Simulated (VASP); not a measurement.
Write the native input for VASP 6.6.1 that does the following.

| Quantity | Value |
| --- | --- |
| Task | single point |
| Functional | PBE |
| Potentials or basis | VASP PAW PBE potentials, release 64 (Mo_sv, S) |
| Cutoff | 400 eV |
| k mesh | 12 × 12 × 1 |
| Occupations | gaussian, width 0.01 eV |
| Spin | no spin polarisation |
| Dipole correction | yes |
| Further INCAR settings | ALGO = Normal; EDIFF = 1e-06; NBANDS = 35; NELMDL = -8 |

The structure of MoS2 lies in POSCAR:

```
MoS2
1.0
    3.1739773808      0.0000000000      0.0000000000
   -1.5869886904      2.7487450428      0.0000000000
    0.0000000000      0.0000000000     43.3800358432
Mo S
2 4
Direct
    0.3333333333      0.6666666667      0.2503467344
    0.3333333333      0.6666666667      0.3951114690
    0.6666666667      0.3333333333      0.2861791020
    0.6666666667      0.3333333333      0.2144889179
    0.0000000000      0.0000000000      0.4309692855
    0.0000000000      0.0000000000      0.3592791014
```

These files were run (other wordings do the same):

INCAR

```
SYSTEM = MoS2
PREC = Accurate
ENCUT = 400
EDIFF = 1E-6
ISMEAR = 0
SIGMA = 0.01
LREAL = .False.
LASPH = .True.
NELM = 120
ALGO = Normal
ISIF = 2
LWAVE = .False.
LCHARG = .False.
LDIPOL = .True.
IDIPOL = 3
DIPOL = 0.5 0.5 0.323
GGA = PE
NBANDS = 35
GGA_COMPAT = .False.
NELMDL = -8
```

KPOINTS

```
regular mesh
0
Gamma
  12 12 1
  0 0 0
```

Potentials or basis: VASP PAW PBE potentials, release 64 (Mo_sv, S).

Run with:

```sh
$ cat potpaw_PBE.64/Mo_sv/POTCAR potpaw_PBE.64/S/POTCAR > POTCAR
$ mpirun -np 1 vasp_std > vasp.out
```

Results of the run:

- Largest force: 0.201 eV/Å
- Band gap on the k mesh: 1.25 eV (least direct gap 1.69 eV)

It took 5.3 min on 1 thread of Intel Xeon 8481C, with other jobs on the host, peak memory 0.45 GiB.
